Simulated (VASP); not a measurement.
Here is a VASP 6.6.1 calculation.

POSCAR

```
BN
1.0
    2.4995763990      0.0000000000      0.0000000000
   -1.2497881995      2.1646966602      0.0000000000
    0.0000000000      0.0000000000      6.5842429432
B N
2 2
Direct
    0.0000000000      0.0000000000      0.7500000000
    0.0000000000      0.0000000000      0.2500000000
    0.6666666667      0.3333333333      0.2500000000
    0.3333333333      0.6666666667      0.7500000000
```

File INCAR.step1:

```
SYSTEM = BN
PREC = Accurate
ENCUT = 500
EDIFF = 1E-8
ISMEAR = 0
SIGMA = 0.01
LREAL = .False.
LASPH = .True.
NELM = 80
ALGO = Normal
LWAVE = .True.
LCHARG = .False.
GGA = PE
```

INCAR.step2

```
SYSTEM = BN
PREC = Accurate
ENCUT = 500
EDIFF = 1E-8
ISMEAR = 0
SIGMA = 0.01
LREAL = .False.
LASPH = .True.
NELM = 1
ALGO = Exact
LWAVE = .True.
LCHARG = .False.
GGA = PE
NBANDS = 492
LOPTICS = .True.
ISTART = 1
```

File INCAR.step3:

```
SYSTEM = BN
PREC = Accurate
ENCUT = 500
EDIFF = 1E-8
ISMEAR = 0
SIGMA = 0.01
LREAL = .False.
LASPH = .True.
ALGO = EVGW0
LWAVE = .False.
LCHARG = .False.
GGA = PE
NELMGW = 1
NBANDS = 492
ENCUTGW = 200
NOMEGA = 48
PRECFOCK = Fast
ISTART = 1
NBANDSGW = 16
```

File KPOINTS:

```
regular mesh
0
Gamma
  9 9 4
  0 0 0
```

Potentials or basis: VASP PAW PBE potentials, release 64 (B_GW, N_GW).

Command:

```bash
$ cat potpaw_PBE.64/B_GW/POTCAR potpaw_PBE.64/N_GW/POTCAR > POTCAR
$ cp INCAR.step1 INCAR
$ mpirun -np 1 vasp_std > vasp.out
$ cp INCAR.step2 INCAR
$ mpirun -np 1 vasp_std > vasp.out
$ cp INCAR.step3 INCAR
$ mpirun -np 1 vasp_std > vasp.out
```

Task: What does it give for the quasiparticle gap?

Result: 5.18 eV.

Task: Predict the least direct quasiparticle gap.

Result: 5.21 eV.

Task: Predict the band gap of the starting levels on the mesh.

Result: 3.60 eV.

Task: Estimate the least direct gap of the starting levels on the mesh.

Result: 3.63 eV.

Caveat: bands, screening cutoff and mesh are small and nothing is extrapolated, so the quasiparticle values aren't converged.

Run time: the VASP run behind this (4 atoms in its input) took 81 min of wall time on one MPI rank of Intel Xeon 6975P-C (Granite Rapids). The host was shared with other jobs.
